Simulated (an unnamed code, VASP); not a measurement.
**Al: VASP beside the unnamed code**

INCAR

```
SYSTEM = Al
PREC = Accurate ; ENCUT = 520
EDIFF = 1E-6 ; ISMEAR = 0
SIGMA = 0.15 ; LREAL = .False.
LASPH = .True. ; NELM = 100
ALGO = Normal ; ISIF = 2
LWAVE = .False. ; LCHARG = .True.
GGA = PS ; LELF = .True.
LVHAR = .True. ; NBANDS = 8
```

The input KPOINTS:

```
regular mesh
0
Gamma
  20 20 20
  0 0 0
```

The input POSCAR:

```
Al
1.0
   -1.5912186900      1.5912186900      1.6150869704
    1.5912186900     -1.5912186900      1.6150869704
    1.5912186900      1.5912186900     -1.6150869704
Al
1
Direct
    0.0000000000      0.0000000000      0.0000000000
```

Input for the unnamed code:

```yaml
crystal:
  lattice:
    - [-1.59121869, 1.59121869, 1.6150869704]
    - [1.59121869, -1.59121869, 1.6150869704]
    - [1.59121869, 1.59121869, -1.6150869704]
  atoms:
    - { symbol: Al, position: [0.0, 0.0, 0.0] }
basis:
  ecutwfc: 420
kpoints:
  mp_grid: { grid: [20, 20, 20] }
hamiltonian:
  xc: pbesol
scf:
  occupations: { method: gaussian, width: 0.15 }
output:
  forces: true
  stress: true
  eigenvalues: true
```

Change from the starting cell: strain +0.000 along x and y, +0.015 along z, atoms carried along.

Alike in both runs: task single point; functional PBEsol; k mesh 20 × 20 × 20; occupations gaussian, width 0.15 eV; no spin polarisation.

```csv
,VASP,unnamed code
version,VASP 6.6.1,unnamed code
potentials or method,"VASP PAW PBE potentials, release 64 (Al)","scalar-relativistic, plane waves, PAW"
plane-wave cutoff (eV),520,420
valence electrons in the cell,3,3
```

```tsv
	VASP	unnamed code	unnamed code less VASP
gap on the k mesh at the Fermi level (eV)	none	none	-
pressure (GPa)	1.1	1.0	-0.06
traceless stress, the component that is largest in VASP (GPa)	0.49	0.49	-0.002
```

VASP's potentials were made for PBE, not for PBEsol. A gap of «none» marks a metal or a gap that the smearing closes.

Cost of the runs:

- unnamed code: 2.5 s of wall time on 1 thread of an Intel Xeon Platinum 8488C (Sapphire Rapids), started by `dft run input.yaml --threads 1 --pin off --max-ram 2560MiB --backend cpu --events-out ev --progress --plain --runs-dir out`.

Each run was timed once on a shared host, so it is rough. A time includes anything else that the run computed. The unnamed code was a development build.
